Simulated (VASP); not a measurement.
# BaTiO3 (R3m) in VASP: single point with PBEsol

Aim: the single point of BaTiO3 with PBEsol.

Everything below comes from runs of VASP 6.6.1. Logs are shortened: lines on timing, memory, paths and dates and some standing lists are left out, and cuts for length are marked.

### Step 1. The cell of the first run

It takes space group R3m (No. 160, trigonal). Conventional cell: a = 5.635 Å, b = 5.635 Å, c = 6.925 Å, α = 90.00°, β = 90.00°, γ = 120.00°. Within 3.6 Å of Ba (site symmetry 3m) lie 12 O at 2.76 to 2.89 Å and 8 Ti at 3.39 to 3.54 Å. Ti (site symmetry 3m) has 6 O at 1.88 to 2.12 Å within 2.5 Å. Within 2.5 Å of O (site symmetry m) lie 2 Ti at 1.88 to 2.12 Å.

### Step 2. Single point, PBEsol

INCAR reads:

```
PREC = Accurate ; ENCUT = 600
EDIFF = 1E-6 ; ISMEAR = 0
SIGMA = 0.02 ; LREAL = False
LASPH = True ; NELM = 120
ALGO = Normal ; ISIF = 2
LWAVE = False ; LCHARG = True
GGA = PS ; LELF = True
LVHAR = True ; NBANDS = 28
GGA_COMPAT = False
```

KPOINTS reads:

```
Automatic mesh
0
Gamma
  9 9 9
```

POSCAR reads:

```
BaTiO3
1.0
    2.8172534019      1.6265420099      2.3083812800
   -2.8172534019      1.6265420099      2.3083812800
    0.0000000000     -3.2530840199      2.3083812800
Ba Ti O
1 1 3
Direct
   -0.0023615842     -0.0023615842     -0.0023615842
    0.4866011509      0.4866011509      0.4866011509
    0.5095522773      0.5095522773      0.0158558789
    0.0158558789      0.5095522773      0.5095522773
    0.5095522773      0.0158558789      0.5095522773
```

Potentials or basis: VASP PAW PBE potentials, release 64 (Ba_sv, Ti_sv, O).

Command:

```console
$ cat potpaw_PBE.64/Ba_sv/POTCAR potpaw_PBE.64/Ti_sv/POTCAR potpaw_PBE.64/O/POTCAR > POTCAR
$ mpirun -np 1 vasp_std > vasp.out
```

OUTCAR:

```text
PREC = Accurate
   ENCUT = 600
   EDIFF = 1E-6
   ISMEAR = 0
   LREAL = False
   LASPH = True
   NELM = 120
   ISIF = 2
   GGA = PS

 ion  position               nearest neighbor table
   1  0.998  0.998  0.998-   3 2.76   4 2.76   5 2.76   4 2.82   5 2.82   5 2.82   4 2.82   3 2.82
                             3 2.82   3 2.89   4 2.89   5 2.89   2 3.39   2 3.43   2 3.43   2 3.43
   2  0.487  0.487  0.487-   3 1.88   4 1.88   5 1.88   5 2.12   4 2.12   3 2.12   1 3.39   1 3.43
                             1 3.43   1 3.43   1 3.48   1 3.48   1 3.48   1 3.54
   3  0.510  0.510  0.016-   2 1.88   2 2.12   1 2.76   1 2.82   1 2.82   1 2.89
   4  0.016  0.510  0.510-   2 1.88   2 2.12   1 2.76   1 2.82   1 2.82   1 2.89
   5  0.510  0.016  0.510-   2 1.88   2 2.12   1 2.76   1 2.82   1 2.82   1 2.89

  LATTYP: Found a trigonal (rhomboedric) cell.
 ALAT       =     3.9888820206
 COS(alpha) =     0.0023471744

  Lattice vectors:

 A1 = (   2.8172534019,   1.6265420099,   2.3083812800)
 A2 = (  -2.8172534019,   1.6265420099,   2.3083812800)
 A3 = (   0.0000000000,  -3.2530840199,   2.3083812800)

Analysis of symmetry for initial positions (statically):
=====================================================================
 Subroutine PRICEL returns:
 Original cell was already a primitive cell.

 Routine SETGRP: Setting up the symmetry group for a
 trigonal (rhombohedral) supercell.

 Subroutine GETGRP returns: Found  6 space group operations
 (whereof  6 operations were pure point group operations)
 out of a pool of 12 trial point group operations.

The static configuration has the point symmetry C_3v.

Analysis of symmetry for dynamics (positions and initial velocities):
=====================================================================
 Subroutine PRICEL returns:
 Original cell was already a primitive cell.

 Routine SETGRP: Setting up the symmetry group for a
 trigonal (rhombohedral) supercell.

 Subroutine GETGRP returns: Found  6 space group operations
 (whereof  6 operations were pure point group operations)
 out of a pool of 12 trial point group operations.

The dynamic configuration has the point symmetry C_3v.

 Subroutine INISYM returns: Found  6 space group operations
 (whereof  6 operations are pure point group operations),
 and found     1 'primitive' translations

----------------------------------------------------------------------------------------

                                     Primitive cell

  volume of cell :      63.4673

  direct lattice vectors                    reciprocal lattice vectors
     2.817253402  1.626542010  2.308381280     0.177477823  0.102466869  0.144401333
    -2.817253402  1.626542010  2.308381280    -0.177477823  0.102466869  0.144401333
     0.000000000 -3.253084020  2.308381280     0.000000000 -0.204933738  0.144401333

  length of vectors
     3.988882021  3.988882021  3.988882021     0.250698188  0.250698188  0.250698188

  position of ions in fractional coordinates (direct lattice)
     0.997638416  0.997638416  0.997638416
     0.486601151  0.486601151  0.486601151
     0.509552277  0.509552277  0.015855879
     0.015855879  0.509552277  0.509552277
     0.509552277  0.015855879  0.509552277

  ion indices of the primitive-cell ions
   primitive index   ion index
                 1           1
                 2           2
                 3           3
                 4           4
                 5           5

----------------------------------------------------------------------------------------

 KPOINTS: Automatic mesh

Automatic generation of k-mesh.
 Grid dimensions read from file:
 generate k-points for:    9    9    9

 Generating k-lattice:

  Cartesian coordinates                     Fractional coordinates (reciprocal lattice)
     0.019719758  0.011385208  0.016044593     0.111111111 -0.000000000  0.000000000
    -0.019719758  0.011385208  0.016044593    -0.000000000  0.111111111  0.000000000
     0.000000000 -0.022770415  0.016044593    -0.000000000 -0.000000000  0.111111111

  Length of vectors
     0.027855354  0.027855354  0.027855354

  Shift w.r.t. Gamma in fractional coordinates (k-lattice)
     0.000000000  0.000000000  0.000000000

 Subroutine IBZKPT returns following result:
 ===========================================

 Found     85 irreducible k-points:

 Following reciprocal coordinates:
            Coordinates               Weight
  0.000000  0.000000  0.000000      1.000000
  0.111111 -0.000000 -0.000000      6.000000
  0.222222  0.000000  0.000000      6.000000
  0.333333  0.000000  0.000000      6.000000
  0.444444  0.000000  0.000000      6.000000
  0.111111  0.111111 -0.000000      6.000000
[... 16 lines left out ...]
 -0.333333  0.333333  0.000000      6.000000
  0.444444  0.444444  0.000000      6.000000
 [... further k-points ...]
   k-points           NKPTS =     85   k-points in BZ     NKDIM =     85   number of bands    NBANDS=     28
   number of dos      NEDOS =    301   number of ions     NIONS =      5
   total plane-waves  NPLWV =  32768
   dimension x,y,z NGX =    32 NGY =   32 NGZ =   32
   dimension x,y,z NGXF=    64 NGYF=   64 NGZF=   64
   ions per type =               1   1   3
   NGX,Y,Z   is equivalent  to a cutoff of  13.34, 13.34, 13.34 a.u.
   NGXF,Y,Z  is equivalent  to a cutoff of  26.67, 26.67, 26.67 a.u.
 SYSTEM =  unknown system
   PREC   = accura    normal or accurate (medium, high low for compatibility)
   ISTART =      0    job   : 0-new  1-cont  2-samecut
   ICHARG =      2    charge: 1-file 2-atom 10-const
   ISPIN  =      1    spin polarized calculation?
   LNONCOLLINEAR =      F non collinear calculations
   LSORBIT =      F    spin-orbit coupling
   LASPH  =      T    aspherical Exc in radial PAW
   ENCUT  =  600.0 eV  44.10 Ry    6.64 a.u.   7.97  7.97  7.97*2*pi/ulx,y,z
   NELM   =    120;   NELMIN=  2; NELMDL= -5     # of ELM steps
   EDIFF  = 0.1E-05   stopping-criterion for ELM
   LREAL  =      F    real-space projection
   EDIFFG = 0.1E-04   stopping-criterion for IOM
   NSW    =      0    number of steps for IOM
   IBRION =     -1    ionic relax: 0-MD 1-quasi-New 2-CG
   NFREE  =      0    steps in history (QN), initial steepest desc. (CG)
   ISIF   =      2    stress and relaxation
   ISYM   =      2    0-nonsym 1-usesym 2-fastsym
   POTIM  = 0.5000    time-step for ionic-motion
   TEBEG  =    0.0;   TEEND  =   0.0 temperature during run
   PSTRESS=    0.0 pullay stress
   NELECT =      40.0000    total number of electrons
   NUPDOWN=      -1.0000    fix difference up-down
   EMIN   =  10.00;   EMAX   =-10.00  energy-range for DOS
   EFERMI =   0.00;   METHOD = LEGACY
   ISMEAR =     0;   SIGMA  =   0.02  broadening in eV -4-tet -1-fermi 0-gaus
   EFERMI_NEDOS =   21; number of points for ismear=-14 and -15
   IALGO  =     38    algorithm
   IMIX   =      4    mixing-type and parameters
     AMIX     =   0.40;   BMIX     =  1.00
     AMIX_MAG =   1.60;   BMIX_MAG =  1.00
  volume/ion in A,a.u.               =      12.69        85.66
  Fermi-wavevector in a.u.,A,eV,Ry     =   1.403605  2.652428 26.804924  1.970106
  Thomas-Fermi vector in A             =   2.526250
   LORBIT       =      0    0 simple, 1 ext, 2 COOP (PROOUT), +10 PAW based schemes
   GGA     = PS    functional components
   LHFCALC =     F    Hartree Fock is set to
   AEXX    =    0.0000 exact exchange contribution
   IVDW    =     0    specifies the selected vdW correction
   LEPSILON=     F    determine dielectric tensor
   LRPA    =     F    only Hartree local field effects (RPA)
 non-spin polarized calculation
 Gauss-broadening in eV      SIGMA  =   0.02
  energy-cutoff  :      600.00
  volume of cell :       63.47
 maximum number of plane-waves:      2146
   NGX = 15   NGY = 15   NGZ = 15

 number of electron      39.9999997 magnetization

 Free energy of the ion-electron system (eV)
  ---------------------------------------------------
  ext. energy  EPLUGINS =         0.00000000
  ---------------------------------------------------
  free energy    TOTEN  =       -42.00938876 eV

  energy without entropy =      -42.00938876  energy(sigma->0) =      -42.00938876

 E-fermi :   3.8705     XC(G=0): -11.5575

 val. band max:        3.6829666601   @ k =   0.4444   0.4444   0.4444
 cond. band min:       5.9798477022   @ k =   0.0000   0.0000   0.0000
 fundamental gap:      2.2968810421
 Fermi energy:         3.8705123075

 k-point     1 :       0.0000    0.0000    0.0000
  band No.  band energies     occupation
      1     -52.3258      2.00000
      2     -28.6947      2.00000
      3     -28.6947      2.00000
      4     -28.6889      2.00000
      5     -20.9993      2.00000
      6     -13.0653      2.00000
[... 20 lines left out ...]
     27       8.6772      0.00000
     28      11.0113      0.00000

 k-point     2 :       0.1111   -0.0000   -0.0000
  band No.  band energies     occupation
      1     -52.3256      2.00000
      2     -28.7004      2.00000
      3     -28.6945      2.00000
      4     -28.6898      2.00000
      5     -20.9844      2.00000
      6     -13.0729      2.00000
[... 20 lines left out ...]
     27       8.9258      0.00000
     28      11.3150      0.00000

 k-point     3 :       0.2222    0.0000    0.0000
  band No.  band energies     occupation
      1     -52.3253      2.00000
      2     -28.7171      2.00000
      3     -28.6938      2.00000
      4     -28.6896      2.00000
      5     -20.9464      2.00000
      6     -13.1282      2.00000
[... 20 lines left out ...]
     27       9.6032      0.00000
     28      12.1553      0.00000

 k-point     4 :       0.3333    0.0000    0.0000
  band No.  band energies     occupation
      1     -52.3249      2.00000
      2     -28.7363      2.00000
      3     -28.6930      2.00000
      4     -28.6889      2.00000
      5     -20.9024      2.00000
      6     -13.2324      2.00000
[... 578 lines left out ...]
     27      12.0030      0.00000
     28      13.2214      0.00000

 k-point    23 :      -0.3333    0.3333    0.0000
  band No.  band energies     occupation
      1     -52.3241      2.00000
      2     -28.7360      2.00000
      3     -28.7310      2.00000
      4     -28.6892      2.00000
      5     -20.8320      2.00000
      6     -12.9545      2.00000
[... 20 lines left out ...]
     27      12.1278      0.00000
     28      12.4703      0.00000

 k-point    24 :       0.4444    0.4444    0.0000
  band No.  band energies     occupation
      1     -52.3236      2.00000
      2     -28.7468      2.00000
      3     -28.7430      2.00000
      4     -28.6883      2.00000
      5     -20.7927      2.00000
      6     -12.7593      2.00000
[... 20 lines left out ...]
     27      11.8835      0.00000
     28      13.5614      0.00000

 [... further k-points ...]

------------------------ aborting loop because EDIFF is reached ----------------------------------------

  FORCE on cell =-STRESS in cart. coord.  units (eV):
  Direction    XX          YY          ZZ          XY          YZ          ZX
  --------------------------------------------------------------------------------------
  -------------------------------------------------------------------------------------
  Total        0.7167424      0.7167424      0.6995403      0.0000000     -0.0000000      0.0000000
  in kB       18.0935455     18.0935455     17.6592944      0.0000000     -0.0000000      0.0000000
  external PRESSURE =      17.9487951 kB  Pullay stress =       0.0000000 kB

 VOLUME and BASIS-vectors are now :
 -----------------------------------------------------------------------------
  energy-cutoff  :      600.00
  volume of cell :       63.47
      direct lattice vectors                 reciprocal lattice vectors
     2.817253402  1.626542010  2.308381280     0.177477823  0.102466869  0.144401333
    -2.817253402  1.626542010  2.308381280    -0.177477823  0.102466869  0.144401333
     0.000000000 -3.253084020  2.308381280     0.000000000 -0.204933738  0.144401333

 POSITION                                       TOTAL-FORCE (eV/Angst)
 -----------------------------------------------------------------------------------
      0.00000     -0.00000      6.90879        -0.000000     -0.000000      0.038248
      0.00000     -0.00000      3.36978        -0.000000     -0.000000      0.051407
      0.00000      1.60604      2.38908        -0.000000      0.017163     -0.029885
     -1.39087     -0.80302      2.38908        -0.014864     -0.008582     -0.029885
      1.39087     -0.80302      2.38908         0.014864     -0.008582     -0.029885
 -----------------------------------------------------------------------------------
    total drift:                                0.000000     -0.000002      0.000656

  FREE ENERGIE OF THE ION-ELECTRON SYSTEM (eV)
  ---------------------------------------------------
  free  energy   TOTEN  =       -42.0093887563 eV

  energy  without entropy=      -42.0093887563  energy(sigma->0) =      -42.00938876
```

Wall time 3.2 min (1 thread of Oxide Virtual Turin-like, shared host); peak memory 0.27 GiB.

Results:

```yaml
Free_energy: -42.0094 eV
Pressure: 1.8 GPa
Largest_force: 0.051 eV/Å
Band_gap_on_the_k_mesh: 2.30 eV (least direct gap 2.61 eV)
```

Forces on the atoms (eV/Å):
```
Ba   0.000  0.000  0.038
Ti   0.000  0.000  0.051
O    0.000  0.017 -0.030
O   -0.015 -0.009 -0.030
O    0.015 -0.009 -0.030
```

Levels at points of the mesh, in eV from the valence-band top:
```
           k point  band 18  band 19  band 20  band 21  band 22  band 23
(0.00, 0.00, 0.00)    -0.45    -0.32    -0.32     2.30     2.30     2.44
```

Caveat: the PAW data sets were made with another functional, which shifts forces and pressure a little; spin-orbit coupling is left out, which moves the levels of the heavy elements.
